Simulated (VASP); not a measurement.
# Te in VASP: a series of runs

The runs below take Te through single point, with PBEsol.

Program: VASP 6.6.1. These are calculated values, not measurements. Logs are shortened: lines on timing, memory, paths and dates and some standing lists are left out, and cuts for length are marked.

## 1. The cell of the first run

Symmetry: C2/m, No. 12, monoclinic system. Conventional cell: a = 7.641 Å, b = 4.296 Å, c = 5.977 Å, α = 90.00°, β = 90.90°, γ = 90.00°. Within 4.1 Å of Te (site symmetry 2/m) lie 6 Te at 3.09 to 3.31 Å. Te (site symmetry m) has 6 Te at 3.03 to 3.47 Å within 4.0 Å.

## 2. Single point, PBEsol, non-collinear spin, zero start, spin-orbit coupling

File INCAR:

```
ALGO = Normal
EDIFF = 1E-6
ENCUT = 520
GGA = PS
GGA_COMPAT = F
ISIF = 2
ISMEAR = -1
LASPH = T
LCHARG = F
LNONCOLLINEAR = T
LORBIT = 11
LORBMOM = T
LREAL = F
LSORBIT = T
LWAVE = F
MAGMOM = 0 0 0 0 0 0 0 0 0
NBANDS = 31
NELM = 150
PREC = Accurate
SIGMA = 0.05
```

File KPOINTS:

```
k-points
0
Gamma
  7 7 5
```

File POSCAR:

```
Te
1.0
    3.8202894285     -2.1482026000      0.0000000000
    3.8202894285      2.1482026000      0.0000000000
   -0.0942908673      0.0000000000      5.9760906531
Te
3
Direct
    0.0000000000      0.0000000000      0.0000000000
    0.3094466100      0.3094466100      0.3388094900
    0.6905533900      0.6905533900      0.6611905100
```

Potentials or basis: VASP PAW PBE potentials, release 64 (Te).

Command:

```
cat potpaw_PBE.64/Te/POTCAR > POTCAR
mpirun -np 1 vasp_ncl > vasp.out
```

OUTCAR:

```text
EDIFF = 1E-6
   ENCUT = 520
   GGA = PS
   ISIF = 2
   ISMEAR = -1
   LASPH = T
   LNONCOLLINEAR = T
   LORBIT = 11
   LREAL = F
   LSORBIT = T
   NELM = 150
   PREC = Accurate

 ion  position               nearest neighbor table
   1  0.000  0.000  0.000-   2 3.09   3 3.09   3 3.31   3 3.31   2 3.31   2 3.31
   2  0.309  0.309  0.339-   3 3.03   3 3.03   1 3.09   1 3.31   1 3.31   3 3.47
   3  0.691  0.691  0.661-   2 3.03   2 3.03   1 3.09   1 3.31   1 3.31   2 3.47

  LATTYP: Found a base centered monoclinic cell.
 ALAT       =     7.6405788570
 B/A-ratio  =     0.5623140969
 C/A-ratio  =     0.7822489081
 COS(beta)  =    -0.0157760547

  Lattice vectors:

 A1 = (   3.8202894285,  -2.1482026000,   0.0000000000)
 A2 = (   3.8202894285,   2.1482026000,   0.0000000000)
 A3 = (  -0.0942908673,   0.0000000000,   5.9760906531)

Analysis of symmetry for initial positions (statically):
=====================================================================
 Subroutine PRICEL returns:
 Original cell was already a primitive cell.

 Routine SETGRP: Setting up the symmetry group for a
 base centered monoclinic supercell.

 Subroutine GETGRP returns: Found  4 space group operations
 (whereof  4 operations were pure point group operations)
 out of a pool of  4 trial point group operations.

The static configuration has the point symmetry C_2h.

Analysis of symmetry for dynamics (positions and initial velocities):
=====================================================================
 Subroutine PRICEL returns:
 Original cell was already a primitive cell.

 Routine SETGRP: Setting up the symmetry group for a
 base centered monoclinic supercell.

 Subroutine GETGRP returns: Found  4 space group operations
 (whereof  4 operations were pure point group operations)
 out of a pool of  4 trial point group operations.

The dynamic configuration has the point symmetry C_2h.

Analysis of structural, dynamic, and magnetic symmetry:
=====================================================================
 Subroutine PRICEL returns:
 Original cell was already a primitive cell.

 Routine SETGRP: Setting up the symmetry group for a
 base centered monoclinic supercell.

 Subroutine GETGRP returns: Found  4 space group operations
 (whereof  4 operations were pure point group operations)
 out of a pool of  4 trial point group operations.

The overall configuration has the point symmetry C_2h.

 Subroutine INISYM returns: Found  4 space group operations
[... 976 lines left out ...]
      0.00000      0.00000      0.00000        -0.000000      0.000000      0.000000
      2.33240      0.00000      2.02476         0.110192      0.000000     -0.053337
      5.21388      0.00000      3.95133        -0.110192      0.000000      0.053337
 -----------------------------------------------------------------------------------
    total drift:                               -0.000000      0.000000      0.000000

  FREE ENERGIE OF THE ION-ELECTRON SYSTEM (eV)
  ---------------------------------------------------
  free  energy   TOTEN  =       -10.8401979098 eV

  energy  without entropy=      -10.8343475916  energy(sigma->0) =      -10.83727275

 orbital moment (x)

 # of ion     p       d       tot
 ----------------------------------------
  1         0.000  -0.000   0.000
  2         0.000  -0.000   0.000
  3        -0.000  -0.000  -0.000
 ----------------------------------------
            0.000  -0.000   0.000

 orbital moment (y)

 # of ion     p       d       tot
 ----------------------------------------
  1        -0.000   0.000  -0.000
  2         0.000  -0.000  -0.000
  3         0.000  -0.000  -0.000
 ----------------------------------------
           -0.000  -0.000  -0.000

 orbital moment (z)

 # of ion     p       d       tot
 ----------------------------------------
  1         0.000  -0.000   0.000
  2         0.000   0.000   0.000
  3         0.000   0.000   0.000
 ----------------------------------------
            0.000   0.000   0.000

 Spin-Orbit-Coupling matrix elements

 Ion:    1  E_soc:     -0.2480912
 l=   1
     0.0000000    -0.0415901    -0.0419787
    -0.0415901     0.0000000    -0.0401283
    -0.0419787    -0.0401283     0.0000000
 l=   2
     0.0000000    -0.0000199     0.0000000    -0.0000328    -0.0000583
    -0.0000199     0.0000000    -0.0000521    -0.0000479    -0.0000182
     0.0000000    -0.0000521     0.0000000    -0.0000883     0.0000000
    -0.0000328    -0.0000479    -0.0000883     0.0000000    -0.0000309
    -0.0000583    -0.0000182     0.0000000    -0.0000309     0.0000000
 l=   3
     0.0000000     0.0000000     0.0000000     0.0000000     0.0000000     0.0000000     0.0000000
     0.0000000     0.0000000     0.0000000     0.0000000     0.0000000     0.0000000     0.0000000
     0.0000000     0.0000000     0.0000000     0.0000000     0.0000000     0.0000000     0.0000000
     0.0000000     0.0000000     0.0000000     0.0000000     0.0000000     0.0000000     0.0000000
[... 29 lines left out ...]
 l=   2
     0.0000000    -0.0000328     0.0000000    -0.0000250    -0.0000658
    -0.0000328     0.0000000    -0.0000795    -0.0000572    -0.0000324
     0.0000000    -0.0000795     0.0000000    -0.0000597     0.0000000
    -0.0000250    -0.0000572    -0.0000597     0.0000000    -0.0000249
    -0.0000658    -0.0000324     0.0000000    -0.0000249     0.0000000
 l=   3
     0.0000000     0.0000000     0.0000000     0.0000000     0.0000000     0.0000000     0.0000000
     0.0000000     0.0000000     0.0000000     0.0000000     0.0000000     0.0000000     0.0000000
     0.0000000     0.0000000     0.0000000     0.0000000     0.0000000     0.0000000     0.0000000
     0.0000000     0.0000000     0.0000000     0.0000000     0.0000000     0.0000000     0.0000000
     0.0000000     0.0000000     0.0000000     0.0000000     0.0000000     0.0000000     0.0000000
     0.0000000     0.0000000     0.0000000     0.0000000     0.0000000     0.0000000     0.0000000
     0.0000000     0.0000000     0.0000000     0.0000000     0.0000000     0.0000000     0.0000000

 total charge

# of ion       s       p       d       tot
------------------------------------------
    1        1.438   1.786   0.038   3.262
    2        1.442   1.773   0.044   3.259
    3        1.442   1.773   0.044   3.259
--------------------------------------------------
tot          4.322   5.332   0.127   9.781

 magnetization (x)

# of ion       s       p       d       tot
------------------------------------------
    1        0.000   0.000   0.000   0.000
    2        0.000   0.000   0.000   0.000
    3        0.000   0.000   0.000   0.000
--------------------------------------------------
tot          0.000   0.000   0.000   0.000

 magnetization (y)

# of ion       s       p       d       tot
------------------------------------------
    1        0.000   0.000  -0.000   0.000
    2       -0.000  -0.000   0.000  -0.000
    3       -0.000  -0.000   0.000  -0.000
--------------------------------------------------
tot         -0.000  -0.000   0.000  -0.000

 magnetization (z)

# of ion       s       p       d       tot
------------------------------------------
    1        0.000   0.000   0.000   0.000
    2        0.000   0.000   0.000   0.000
    3        0.000   0.000   0.000   0.000
--------------------------------------------------
tot          0.000   0.000   0.000   0.000
```

OSZICAR:

```text
N       E                     dE             d eps       ncg     rms          rms(c)
DAV:   1     0.745280585474E+02    0.74528E+02   -0.64159E+03  4464   0.931E+02
DAV:   2    -0.463161252071E+01   -0.79160E+02   -0.75385E+02  5871   0.146E+02
DAV:   3    -0.107361735859E+02   -0.61046E+01   -0.60144E+01  5575   0.413E+01
DAV:   4    -0.108553141847E+02   -0.11914E+00   -0.11904E+00  5298   0.670E+00
DAV:   5    -0.108588059062E+02   -0.34917E-02   -0.34917E-02  5619   0.123E+00    0.132E+01
DAV:   6    -0.108418889944E+02    0.16917E-01   -0.30319E-02  5210   0.102E+00    0.820E+00
DAV:   7    -0.108399525765E+02    0.19364E-02   -0.18541E-02  5298   0.777E-01    0.335E+00
DAV:   8    -0.108404285244E+02   -0.47595E-03   -0.22605E-03  5349   0.263E-01    0.282E-01
DAV:   9    -0.108402465016E+02    0.18202E-03   -0.22120E-04  5185   0.909E-02    0.153E-01
DAV:  10    -0.108401963740E+02    0.50128E-04   -0.21679E-04  5321   0.784E-02    0.495E-02
DAV:  11    -0.108401991604E+02   -0.27864E-05   -0.30213E-05  5208   0.281E-02    0.193E-02
DAV:  12    -0.108401979776E+02    0.11828E-05   -0.17817E-06  5240   0.848E-03    0.694E-03
DAV:  13    -0.108401979098E+02    0.67830E-07   -0.72339E-07  3044   0.470E-03
   1 F= -.10840198E+02 E0= -.10837273E+02  d E =-.585032E-02  mag=     0.0000    -0.0000     0.0000
```

stdout:

```text
POSCAR found type information on POSCAR Te
 POSCAR found :  1 types and       3 ions
 scaLAPACK will be used
 -----------------------------------------------------------------------------
|                                                                             |
|                                                                             |
|     You enforced a specific xc type in the INCAR file but a different       |
|     I HOPE YOU KNOW WHAT YOU ARE DOING!                                     |
|                                                                             |
 -----------------------------------------------------------------------------

 LDA part: xc-table for (Slater+PW92), standard interpolation
 POSCAR, INCAR and KPOINTS ok, starting setup
 FFT: planning ... GRIDC
 FFT: planning ... GRID_SOFT
 FFT: planning ... GRID
 WAVECAR not read
 entering main loop
```

Wall time 13 min (1 thread of Intel Xeon 8259CL, shared host); peak memory 0.62 GiB.

What came out:

| Quantity | Value |
| --- | --- |
| Free energy | -10.8402 eV |
| Pressure | -1.6 GPa |
| Largest force | 0.122 eV/Å |
| Net moment | 0.00 μB per cell |
| Valence electrons inside the program's atomic spheres | Te 3.26 |

Forces on the atoms (eV/Å):
```
Te   0.000  0.000  0.000
Te   0.110  0.000 -0.053
Te  -0.110  0.000  0.053
```

Stress tensor (GPa, compression positive):
```
-1.64  0.00  0.02
 0.00 -1.48  0.00
 0.02  0.00 -1.55
```

Moments on the atoms (μB; x, y, z):
```
Te  0.00 0.00 0.00
Te  0.00 0.00 0.00
Te  0.00 0.00 0.00
```

Caveat: the PAW data sets were made with another functional, which shifts forces and pressure a little.

## 3. Single point, PBEsol

File INCAR:

```
SYSTEM = Te
  ALGO = Normal
  EDIFF = 1E-7
  ENCUT = 520
  GGA = PS
  ISIF = 2
  ISMEAR = 1
  LASPH = .True.
  LCHARG = .False.
  LREAL = .False.
  LWAVE = .False.
  NBANDS = 16
  NELM = 80
  PREC = Accurate
  SIGMA = 0.05
```

File KPOINTS:

```
k-points
0
Gamma
  5 5 4
  0 0 0
```

File POSCAR:

```
Te
1.0
    3.8202894285     -2.1482026000      0.0000000000
    3.8202894285      2.1482026000      0.0000000000
   -0.0942908673      0.0000000000      5.9760906531
Te
3
Direct
   -0.0009010000      0.0019210000      0.0052340000
    0.3110890000      0.3045200000      0.3383540000
    0.6963100000      0.6803800000      0.6625110000
```

Potentials or basis: VASP PAW PBE potentials, release 64 (Te).

Command:

```
cat potpaw_PBE.64/Te/POTCAR > POTCAR
mpirun -np 1 vasp_std > vasp.out
```

It took 28 s on 1 thread of Intel Xeon 6975P-C (Granite Rapids), shared host; peak memory 0.25 GiB.

It converged, with:

```yaml
Free_energy: -10.4519 eV
Pressure: -1.8 GPa
Largest_force: 0.074 eV/Å
Band_gap_on_the_k_mesh: zero (bands 9 and 10 overlap by 0.21 eV)
```

Forces in eV/Å, atoms in the order of the input:
```
Te   0.056 -0.032 -0.003
Te  -0.021  0.054  0.047
Te  -0.035 -0.022 -0.044
```

Stress tensor (GPa, compression positive):
```
-1.77 -0.09 -0.05
-0.09 -1.61  0.21
-0.05  0.21 -2.11
```

Levels at points of the mesh, in eV from the Fermi level:
| k point | band 6 | band 7 | band 8 | band 9 | band 10 | band 11 | band 12 | band 13 |
| --- | --- | --- | --- | --- | --- | --- | --- | --- |
| (0.00, 0.00, 0.00) | -2.27 | -2.05 | -1.65 | -1.44 | 0.96 | 0.98 | 1.53 | 4.68 |
| (0.00, 0.00, 0.50) | -2.64 | -1.19 | -0.81 | -0.38 | -0.19 | -0.12 | 0.16 | 3.71 |

Caveat: the PAW data sets were made with another functional, which shifts forces and pressure a little; spin-orbit coupling is left out, which moves the levels of the heavy elements.

## 4. Single point, PBEsol

File INCAR:

```
PREC = Accurate
ENCUT = 520
EDIFF = 1E-7
ISMEAR = 1
SIGMA = 0.025
LREAL = False
LASPH = True
NELM = 100
ALGO = Normal
ISIF = 2
LWAVE = False
LCHARG = True
GGA = PS
LELF = True
LVHAR = True
NBANDS = 16
```

File KPOINTS:

```
regular mesh
0
Gamma
  5 5 4
```

POSCAR is that of step 3.

Potentials or basis: VASP PAW PBE potentials, release 64 (Te).

Command:

```
cat potpaw_PBE.64/Te/POTCAR > POTCAR
mpirun -np 1 vasp_std > vasp.out
```

OUTCAR:

```text
PREC = Accurate
   ENCUT = 520
   EDIFF = 1E-7
   ISMEAR = 1
   LREAL = False
   LASPH = True
   NELM = 100
   ISIF = 2
   GGA = PS

 ion  position               nearest neighbor table
   1  0.999  0.002  0.005-   2 3.05   3 3.12   2 3.28   3 3.29   2 3.31   3 3.34
   2  0.311  0.305  0.338-   3 3.03   1 3.05   3 3.06   1 3.28   1 3.31   3 3.47
   3  0.696  0.680  0.663-   2 3.03   2 3.06   1 3.12   1 3.29   1 3.34   2 3.47

  LATTYP: Found a base centered monoclinic cell.
 ALAT       =     7.6405788570
 B/A-ratio  =     0.5623140969
 C/A-ratio  =     0.7822489081
 COS(beta)  =    -0.0157760547

[... 651 lines left out ...]
  Direction    XX          YY          ZZ          XY          YZ          ZX
  --------------------------------------------------------------------------------------
  -------------------------------------------------------------------------------------
  Total       -1.0808256     -0.9900133     -1.2867654     -0.0649688      0.1875511     -0.0161035
  in kB      -17.6541783    -16.1708537    -21.0179950     -1.0611984      3.0634555     -0.2630340
  external PRESSURE =     -18.2810090 kB  Pullay stress =       0.0000000 kB

 VOLUME and BASIS-vectors are now :
 -----------------------------------------------------------------------------
  energy-cutoff  :      520.00
  volume of cell :       98.09
      direct lattice vectors                 reciprocal lattice vectors
     3.820289429 -2.148202600  0.000000000     0.130880136 -0.232752721  0.002065029
     3.820289429  2.148202600  0.000000000     0.130880136  0.232752721  0.002065029
    -0.094290867  0.000000000  5.976090653     0.000000000  0.000000000  0.167333472

 POSITION                                       TOTAL-FORCE (eV/Angst)
 -----------------------------------------------------------------------------------
      3.82369     -2.14214      0.03128         0.056991     -0.030746     -0.000550
      2.31990     -0.01411      2.02203        -0.021695      0.066504      0.041013
      5.19689     -0.03422      3.95923        -0.035296     -0.035758     -0.040462
 -----------------------------------------------------------------------------------
    total drift:                                0.000027     -0.000003      0.000018

  FREE ENERGIE OF THE ION-ELECTRON SYSTEM (eV)
  ---------------------------------------------------
  free  energy   TOTEN  =       -10.4518947464 eV

  energy  without entropy=      -10.4519967733  energy(sigma->0) =      -10.45192876
```

It took 28 s on 1 thread of Intel Xeon 6975P-C (Granite Rapids), shared host; peak memory 0.26 GiB.

Results:

```yaml
Free_energy: -10.4519 eV
Pressure: -1.8 GPa
Largest_force: 0.081 eV/Å
Band_gap_on_the_k_mesh: zero (bands 9 and 10 overlap by 0.21 eV)
```

Forces in eV/Å, atoms in the order of the input:
```
Te   0.057 -0.031 -0.001
Te  -0.022  0.067  0.041
Te  -0.035 -0.036 -0.040
```

Caveat: the PAW data sets were made with another functional, which shifts forces and pressure a little; spin-orbit coupling is left out, which moves the levels of the heavy elements.

## 5. Single point, PBEsol

File INCAR:

```
  ALGO = Normal
  EDIFF = 1E-6
  ENCUT = 520
  GGA = PS
  ISIF = 2
  ISMEAR = 1
  LASPH = T
  LCHARG = F
  LREAL = F
  LWAVE = F
  NBANDS = 16
  NELM = 100
  PREC = Accurate
  SIGMA = 0.01
```

File KPOINTS:

```
k-points
0
Gamma
  5 5 4
```

POSCAR is that of step 4.

Command:

```
cat potpaw_PBE.64/Te/POTCAR > POTCAR
mpirun -np 1 vasp_std > vasp.out
```

Run time: 26 s. Hardware: 1 thread of Intel Xeon 6975P-C (Granite Rapids), shared host; peak memory 0.26 GiB.

The run converged. Its results:

```yaml
Free_energy: -10.4520 eV
Pressure: -1.8 GPa
Largest_force: 0.083 eV/Å
Band_gap_on_the_k_mesh: zero (bands 9 and 10 overlap by 0.21 eV)
```

Forces on the atoms (eV/Å):
```
Te   0.057 -0.030 -0.001
Te  -0.021  0.067  0.043
Te  -0.035 -0.037 -0.042
```

Stress tensor (GPa, compression positive):
```
-1.77 -0.11 -0.04
-0.11 -1.61  0.31
-0.04  0.31 -2.11
```

Levels at points of the mesh, in eV from the Fermi level:
```tsv
k point	band 5	band 6	band 7	band 8	band 9	band 10	band 11	band 12	band 13	band 14
(0.00, 0.00, 0.00)	-2.68	-2.28	-2.06	-1.66	-1.45	0.95	0.97	1.52	4.67	5.04
(0.00, 0.00, 0.50)	-2.69	-2.65	-1.20	-0.82	-0.39	-0.20	-0.13	0.15	3.70	4.86
```

Caveat: the PAW data sets were made with another functional, which shifts forces and pressure a little; spin-orbit coupling is left out, which moves the levels of the heavy elements.

## 6. Single point, PBEsol

File INCAR:

```
  ALGO = Normal
  EDIFF = 1E-6
  ENCUT = 520
  GGA = PS
  ISIF = 2
  ISMEAR = 1
  LASPH = T
  LCHARG = T
  LELF = T
  LREAL = F
  LVHAR = T
  LWAVE = F
  NBANDS = 16
  NELM = 60
  PREC = Accurate
  SIGMA = 0.005
```

KPOINTS is that of step 5.

POSCAR is that of step 5.

Potentials or basis: VASP PAW PBE potentials, release 64 (Te).

Command:

```
cat potpaw_PBE.64/Te/POTCAR > POTCAR
mpirun -np 1 vasp_std > vasp.out
```

Wall time 26 s (1 thread of Intel Xeon 6975P-C (Granite Rapids), shared host); peak memory 0.26 GiB.

It converged, with:

```yaml
Free_energy: -10.4520 eV
Pressure: -1.8 GPa
Largest_force: 0.083 eV/Å
Band_gap_on_the_k_mesh: zero (bands 9 and 10 overlap by 0.21 eV)
```

Forces in eV/Å, atoms in the order of the input:
```
Te   0.057 -0.030 -0.001
Te  -0.021  0.067  0.043
Te  -0.035 -0.037 -0.042
```

Stress tensor (GPa, compression positive):
```
-1.77 -0.11 -0.04
-0.11 -1.61  0.31
-0.04  0.31 -2.11
```

Levels at points of the mesh, in eV from the Fermi level:
| k point | band 7 | band 8 | band 9 | band 10 | band 11 | band 12 |
| --- | --- | --- | --- | --- | --- | --- |
| (0.00, 0.00, 0.00) | -2.06 | -1.67 | -1.46 | 0.95 | 0.97 | 1.52 |
| (0.00, 0.00, 0.50) | -1.21 | -0.83 | -0.39 | -0.21 | -0.14 | 0.15 |

Caveat: the PAW data sets were made with another functional, which shifts forces and pressure a little; spin-orbit coupling is left out, which moves the levels of the heavy elements.

## 7. Overview

```csv
spin,cell,k mesh,smearing,gap on the mesh (eV),pressure (GPa),largest force (eV/Å)
"non-collinear, zero start, SOC","as given, atomic positions A",7 × 7 × 5,fermi-dirac 0.05 eV,-,-1.6,0.12
off,"as given, atomic positions B",5 × 5 × 4,methfessel-paxton 0.05 eV,none,-1.8,0.07
off,"as given, atomic positions B",5 × 5 × 4,methfessel-paxton 0.025 eV,none,-1.8,0.08
off,"as given, atomic positions B",5 × 5 × 4,methfessel-paxton 0.01 eV,none,-1.8,0.08
off,"as given, atomic positions B",5 × 5 × 4,methfessel-paxton 0.005 eV,none,-1.8,0.08
```

Alike in all rows: task single point; level PBEsol; potentials or basis VASP PAW PBE potentials, release 64 (Te); cutoff (eV) 520.

Caveats: the PAW data sets were made with another functional, which shifts forces and pressure a little; spin-orbit coupling is left out, which moves the levels of the heavy elements (at least some runs).

Absolute energies hang on the potentials; compare differences alone.
